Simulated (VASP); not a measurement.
# In (I4/mmm) in VASP: notebook

The runs below take In through single point, with r2SCAN.

Program: VASP 6.6.1. These are calculated values, not measurements. Logs are shortened: lines on timing, memory, paths and dates and some standing lists are left out, and cuts for length are marked.

## (1) The cell of the first run

Symmetry: I4/mmm, No. 139, tetragonal system. Conventional cell: a = 3.095 Å, b = 3.095 Å, c = 4.685 Å, α = 90.00°, β = 90.00°, γ = 90.00°. In (site symmetry 4/mmm) has 12 In at 3.09 to 3.21 Å within 4.1 Å.

## (2) Single point, r2SCAN

File POSCAR:

```
In
1.0
   -1.5473757873      1.5473757873      2.3424218441
    1.5473757873     -1.5473757873      2.3424218441
    1.5473757873      1.5473757873     -2.3424218441
In
1
Direct
    0.0000000000      0.0000000000      0.0000000000
```

File INCAR.step1:

```
PREC = Accurate
ENCUT = 550
ISMEAR = -1
SIGMA = 0.05
LREAL = False
LASPH = True
NELM = 120
NBANDS = 12
GGA = PE
ALGO = Normal
EDIFF = 1E-5
LWAVE = True
LCHARG = False
GGA_COMPAT = False
```

File INCAR.step2:

```
PREC = Accurate
ENCUT = 550
EDIFF = 1E-6
ISMEAR = -1
SIGMA = 0.05
LREAL = False
LASPH = True
NELM = 120
ALGO = Normal
ISIF = 2
LWAVE = False
LCHARG = True
METAGGA = R2SCAN
LMIXTAU = True
LELF = True
LVHAR = True
NBANDS = 12
ISTART = 1
GGA_COMPAT = False
```

File KPOINTS:

```
Automatic mesh
0
Gamma
  24 24 24
```

Potentials or basis: VASP PAW PBE potentials, release 64 (In_d).

The run is started by

```console
cat potpaw_PBE.64/In_d/POTCAR > POTCAR
cp INCAR.step1 INCAR
mpirun -np 1 vasp_std > vasp.out
cp INCAR.step2 INCAR
mpirun -np 1 vasp_std > vasp.out
```

OUTCAR:

```text
PREC = Accurate
   ENCUT = 550
   EDIFF = 1E-6
   ISMEAR = -1
   LREAL = False
   LASPH = True
   NELM = 120
   ISIF = 2
   METAGGA = R2SCAN
   ISTART = 1

 ion  position               nearest neighbor table
   1  0.000  0.000  0.000-

  LATTYP: Found a body centered tetragonal cell.
 ALAT       =     3.0947515746
 C/A-ratio  =     1.5138028288

  Lattice vectors:

 A1 = (  -1.5473757873,   1.5473757873,   2.3424218441)
 A2 = (   1.5473757873,  -1.5473757873,   2.3424218441)
 A3 = (   1.5473757873,   1.5473757873,  -2.3424218441)

Analysis of symmetry for initial positions (statically):
=====================================================================
 Subroutine PRICEL returns:
 Original cell was already a primitive cell.

 Routine SETGRP: Setting up the symmetry group for a
 body centered tetragonal supercell.

 Subroutine GETGRP returns: Found 16 space group operations
 (whereof 16 operations were pure point group operations)
 out of a pool of 16 trial point group operations.

The static configuration has the point symmetry D_4h.

Analysis of symmetry for dynamics (positions and initial velocities):
=====================================================================
 Subroutine PRICEL returns:
 Original cell was already a primitive cell.

 Routine SETGRP: Setting up the symmetry group for a
 body centered tetragonal supercell.

 Subroutine GETGRP returns: Found 16 space group operations
 (whereof 16 operations were pure point group operations)
 out of a pool of 16 trial point group operations.

The dynamic configuration has the point symmetry D_4h.

 Subroutine INISYM returns: Found 16 space group operations
 (whereof 16 operations are pure point group operations),
 and found     1 'primitive' translations

----------------------------------------------------------------------------------------

                                     Primitive cell

  volume of cell :      22.4345

  direct lattice vectors                    reciprocal lattice vectors
    -1.547375787  1.547375787  2.342421844     0.000000000  0.323127713  0.213454294
     1.547375787 -1.547375787  2.342421844     0.323127713  0.000000000  0.213454294
     1.547375787  1.547375787 -2.342421844     0.323127713  0.323127713  0.000000000

  length of vectors
     3.205570737  3.205570737  3.205570737     0.387265096  0.387265096  0.456971595

  position of ions in fractional coordinates (direct lattice)
     0.000000000  0.000000000  0.000000000

  ion indices of the primitive-cell ions
   primitive index   ion index
                 1           1

----------------------------------------------------------------------------------------

 KPOINTS: Automatic mesh

Automatic generation of k-mesh.
 Grid dimensions read from file:
 generate k-points for:   24   24   24

 Generating k-lattice:

  Cartesian coordinates                     Fractional coordinates (reciprocal lattice)
     0.000000000  0.013463655  0.008893929     0.041666667  0.000000000  0.000000000
     0.013463655  0.000000000  0.008893929     0.000000000  0.041666667  0.000000000
     0.013463655  0.013463655  0.000000000     0.000000000  0.000000000  0.041666667

  Length of vectors
     0.016136046  0.016136046  0.019040483

  Shift w.r.t. Gamma in fractional coordinates (k-lattice)
     0.000000000  0.000000000  0.000000000

 Subroutine IBZKPT returns following result:
 ===========================================

 Found   1063 irreducible k-points:

 Following reciprocal coordinates:
            Coordinates               Weight
  0.000000  0.000000  0.000000      1.000000
  0.041667  0.000000 -0.000000      8.000000
  0.083333  0.000000 -0.000000      8.000000
  0.125000  0.000000  0.000000      8.000000
  0.166667  0.000000 -0.000000      8.000000
  0.208333  0.000000 -0.000000      8.000000
[... 16 lines left out ...]
  0.416667  0.041667 -0.000000     16.000000
  0.458333  0.041667 -0.000000     16.000000
 [... further k-points ...]
   k-points           NKPTS =   1063   k-points in BZ     NKDIM =   1063   number of bands    NBANDS=     12
   number of dos      NEDOS =    301   number of ions     NIONS =      1
   total plane-waves  NPLWV =  21952
   dimension x,y,z NGX =    28 NGY =   28 NGZ =   28
   dimension x,y,z NGXF=    56 NGYF=   56 NGZF=   56
   ions per type =               1
   NGX,Y,Z   is equivalent  to a cutoff of  14.52, 14.52, 14.52 a.u.
   NGXF,Y,Z  is equivalent  to a cutoff of  29.04, 29.04, 29.04 a.u.
 SYSTEM =  unknown system
   PREC   = accura    normal or accurate (medium, high low for compatibility)
   ISTART =      1    job   : 0-new  1-cont  2-samecut
   ICHARG =      0    charge: 1-file 2-atom 10-const
   ISPIN  =      1    spin polarized calculation?
   LNONCOLLINEAR =      F non collinear calculations
   LSORBIT =      F    spin-orbit coupling
   LASPH  =      T    aspherical Exc in radial PAW
   ENCUT  =  550.0 eV  40.42 Ry    6.36 a.u.   6.13  6.13  6.13*2*pi/ulx,y,z
   NELM   =    120;   NELMIN=  2; NELMDL=  0     # of ELM steps
   EDIFF  = 0.1E-05   stopping-criterion for ELM
   LREAL  =      F    real-space projection
   EDIFFG = 0.1E-04   stopping-criterion for IOM
   NSW    =      0    number of steps for IOM
   IBRION =     -1    ionic relax: 0-MD 1-quasi-New 2-CG
   NFREE  =      0    steps in history (QN), initial steepest desc. (CG)
   ISIF   =      2    stress and relaxation
   ISYM   =      2    0-nonsym 1-usesym 2-fastsym
   POTIM  = 0.5000    time-step for ionic-motion
   TEBEG  =    0.0;   TEEND  =   0.0 temperature during run
   PSTRESS=    0.0 pullay stress
   NELECT =      13.0000    total number of electrons
   NUPDOWN=      -1.0000    fix difference up-down
   EMIN   =  10.00;   EMAX   =-10.00  energy-range for DOS
   EFERMI =   0.00;   METHOD = LEGACY
   ISMEAR =    -1;   SIGMA  =   0.05  broadening in eV -4-tet -1-fermi 0-gaus
   EFERMI_NEDOS =   21; number of points for ismear=-14 and -15
   IALGO  =     38    algorithm
   IMIX   =      4    mixing-type and parameters
     AMIX     =   0.40;   BMIX     =  1.00
     AMIX_MAG =   1.60;   BMIX_MAG =  1.00
  volume/ion in A,a.u.               =      22.43       151.40
  Fermi-wavevector in a.u.,A,eV,Ry     =   1.364846  2.579185 25.345003  1.862805
  Thomas-Fermi vector in A             =   2.491126
   LORBIT       =      0    0 simple, 1 ext, 2 COOP (PROOUT), +10 PAW based schemes
   METAGGA = R2SCAN    functional components
   LHFCALC =     F    Hartree Fock is set to
   AEXX    =    0.0000 exact exchange contribution
   IVDW    =     0    specifies the selected vdW correction
   LEPSILON=     F    determine dielectric tensor
   LRPA    =     F    only Hartree local field effects (RPA)
 non-spin polarized calculation
  energy-cutoff  :      550.00
  volume of cell :       22.43
 maximum number of plane-waves:       670
 NGX is ok and might be reduce to    28

 number of electron      13.0000002 magnetization

 Free energy of the ion-electron system (eV)
  ---------------------------------------------------
  ext. energy  EPLUGINS =         0.00000000
  ---------------------------------------------------
  free energy    TOTEN  =       -22.47051587 eV

  energy without entropy =      -22.46799194  energy(sigma->0) =      -22.46925390

 E-fermi :   9.4690     XC(G=0): -11.9267

 val. band max:        9.4608148306   @ k =  -0.3333   0.5000   0.2917
 cond. band min:       9.4745001554   @ k =   0.4167   0.3333   0.1250
 fundamental gap:      0.0136853249
 Fermi energy:         9.4690178739

 k-point     1 :       0.0000    0.0000    0.0000
  band No.  band energies     occupation
      1      -6.1641      2.00000
      2      -6.0127      2.00000
      3      -6.0127      2.00000
      4      -5.8714      2.00000
      5      -5.7209      2.00000
      6      -1.8467      2.00000
      7      21.8150      0.00000
      8      22.0296      0.00000
      9      22.0296      0.00000
     10      22.2906      0.00000
     11      25.3524      0.00000
     12      25.4672      0.00000

 k-point     2 :       0.0417    0.0000   -0.0000
  band No.  band energies     occupation
      1      -6.1599      2.00000
      2      -6.0131      2.00000
      3      -6.0082      2.00000
      4      -5.8711      2.00000
      5      -5.7228      2.00000
      6      -1.8017      2.00000
      7      21.2521      0.00000
      8      21.8591      0.00000
      9      21.9608      0.00000
     10      22.1255      0.00000
     11      25.5551      0.00000
     12      25.5989      0.00000

 k-point     3 :       0.0833    0.0000   -0.0000
  band No.  band energies     occupation
      1      -6.1490      2.00000
      2      -6.0147      2.00000
      3      -5.9957      2.00000
      4      -5.8688      2.00000
      5      -5.7278      2.00000
      6      -1.6658      2.00000
      7      19.7657      0.00000
      8      21.6618      0.00000
      9      21.7824      0.00000
     10      21.9907      0.00000
     11      25.9649      0.00000
     12      25.9680      0.00000
[... 286 lines left out ...]
 k-point    23 :       0.4167    0.0417   -0.0000
  band No.  band energies     occupation
      1      -6.2088      2.00000
      2      -6.1057      2.00000
      3      -5.9840      2.00000
      4      -5.5979      2.00000
      5      -5.5583      2.00000
      6       3.2015      2.00000
      7       7.0360      2.00000
      8      18.5053      0.00000
      9      19.7029      0.00000
     10      21.4322      0.00000
     11      22.7822      0.00000
     12      24.8238      0.00000

 k-point    24 :       0.4583    0.0417   -0.0000
  band No.  band energies     occupation
      1      -6.2176      2.00000
      2      -6.1101      2.00000
      3      -5.9907      2.00000
      4      -5.5872      2.00000
      5      -5.5361      2.00000
      6       4.2213      2.00000
      7       5.8089      2.00000
      8      18.3387      0.00000
      9      19.7795      0.00000
     10      21.2809      0.00000
     11      22.7976      0.00000
     12      24.8039      0.00000

 [... further k-points ...]
[... 5 lines left out ...]
  --------------------------------------------------------------------------------------
  -------------------------------------------------------------------------------------
  Total        1.4170648      1.4170648      1.4156325      0.0000000     -0.0000000     -0.0000000
  in kB      101.2007174    101.2007174    101.0984292      0.0000000     -0.0000000     -0.0000000
  external PRESSURE =     101.1666213 kB  Pullay stress =       0.0000000 kB

 VOLUME and BASIS-vectors are now :
 -----------------------------------------------------------------------------
  energy-cutoff  :      550.00
  volume of cell :       22.43
      direct lattice vectors                 reciprocal lattice vectors
    -1.547375787  1.547375787  2.342421844     0.000000000  0.323127713  0.213454294
     1.547375787 -1.547375787  2.342421844     0.323127713  0.000000000  0.213454294
     1.547375787  1.547375787 -2.342421844     0.323127713  0.323127713  0.000000000

 POSITION                                       TOTAL-FORCE (eV/Angst)
 -----------------------------------------------------------------------------------
      0.00000      0.00000      0.00000        -0.000000      0.000000      0.000000
 -----------------------------------------------------------------------------------
    total drift:                                0.000000      0.000000      0.000000

  FREE ENERGIE OF THE ION-ELECTRON SYSTEM (eV)
  ---------------------------------------------------
  free  energy   TOTEN  =       -22.4705158722 eV

  energy  without entropy=      -22.4679919356  energy(sigma->0) =      -22.46925390
```

Run time: 23 min. Hardware: 1 thread of Oxide Virtual Turin-like, shared host; peak memory 0.38 GiB.

What came out:

| Item | Value |
| --- | --- |
| Free energy | -22.4705 eV |
| Pressure | 10.1 GPa |
| Band gap on the k mesh | zero (an odd number of electrons rules out a gap without spin polarisation) |

Levels at points of the mesh, in eV from the Fermi level:
| k point | band 4 | band 5 | band 6 | band 7 | band 8 | band 9 |
| --- | --- | --- | --- | --- | --- | --- |
| (0.00, 0.00, 0.00) | -15.34 | -15.19 | -11.32 | 12.35 | 12.56 | 12.56 |
| (0.50, 0.00, 0.00) | -15.05 | -15.00 | -4.61 | -4.42 | 8.96 | 10.85 |
| (0.50, 0.50, 0.00) | -15.01 | -14.89 | -2.80 | -1.26 | 3.97 | 4.43 |
| (0.50, 0.50, 0.50) | -14.98 | -14.98 | -3.59 | -2.76 | 5.29 | 5.29 |

Caveat: the cell stands under pressure; the PAW data sets were made with another functional, which shifts forces and pressure a little; spin-orbit coupling is left out, which moves the levels of the heavy elements.

## (3) Single point, r2SCAN

POSCAR is that of step 2.

File INCAR.step1:

```
SYSTEM = In
ALGO     = Normal         ! electronic algorithm
EDIFF    = 1E-5           ! SCF threshold, eV
ENCUT    = 550            ! plane-wave cutoff, eV
GGA      = PE             ! functional
GGA_COMPAT= .FALSE.      
ISMEAR   = -1             ! smearing method
LASPH    = .TRUE.         ! aspherical terms in the spheres
LCHARG   = .FALSE.        ! write CHGCAR
LREAL    = .FALSE.        ! projectors in reciprocal space
LWAVE    = .TRUE.         ! write WAVECAR
NBANDS   = 12             ! bands
NELM     = 120            ! most SCF steps
PREC     = Accurate       ! precision mode
SIGMA    = 0.05           ! smearing width, eV
```

File INCAR.step2:

```
SYSTEM = In
ALGO     = Normal         ! electronic algorithm
EDIFF    = 1E-6           ! SCF threshold, eV
ENCUT    = 550            ! plane-wave cutoff, eV
GGA_COMPAT= .FALSE.      
ISIF     = 2              ! what is computed and relaxed
ISMEAR   = -1             ! smearing method
ISTART   = 1            
LASPH    = .TRUE.         ! aspherical terms in the spheres
LCHARG   = .FALSE.        ! write CHGCAR
LMIXTAU  = .TRUE.       
LREAL    = .FALSE.        ! projectors in reciprocal space
LWAVE    = .FALSE.        ! write WAVECAR
METAGGA  = R2SCAN         ! meta-GGA
NBANDS   = 12             ! bands
NELM     = 120            ! most SCF steps
PREC     = Accurate       ! precision mode
SIGMA    = 0.05           ! smearing width, eV
```

File KPOINTS:

```
k-points
0
G
  24 24 24
  0 0 0
```

Potentials or basis: VASP PAW PBE potentials, release 64 (In_d).

The run is started by

```console
cat potpaw_PBE.64/In_d/POTCAR > POTCAR
cp INCAR.step1 INCAR
mpirun -np 1 vasp_std > vasp.out
cp INCAR.step2 INCAR
mpirun -np 1 vasp_std > vasp.out
```

Run time: 27 min. Hardware: 1 thread of Oxide Virtual Turin-like, shared host; peak memory 0.38 GiB.

The run converged. Its results:

- Free energy: -22.4705 eV
- Pressure: 10.1 GPa
- Band gap on the k mesh: zero (an odd number of electrons rules out a gap without spin polarisation)

Levels at points of the mesh, in eV from the Fermi level:
```tsv
k point	band 4	band 5	band 6	band 7	band 8	band 9
(0.00, 0.00, 0.00)	-15.34	-15.19	-11.32	12.35	12.56	12.56
(0.50, 0.00, 0.00)	-15.05	-15.00	-4.61	-4.42	8.96	10.85
(0.50, 0.50, 0.00)	-15.01	-14.89	-2.80	-1.26	3.97	4.43
(0.50, 0.50, 0.50)	-14.98	-14.98	-3.59	-2.76	5.29	5.29
```

Caveat: the cell stands under pressure; the PAW data sets were made with another functional, which shifts forces and pressure a little; spin-orbit coupling is left out, which moves the levels of the heavy elements.
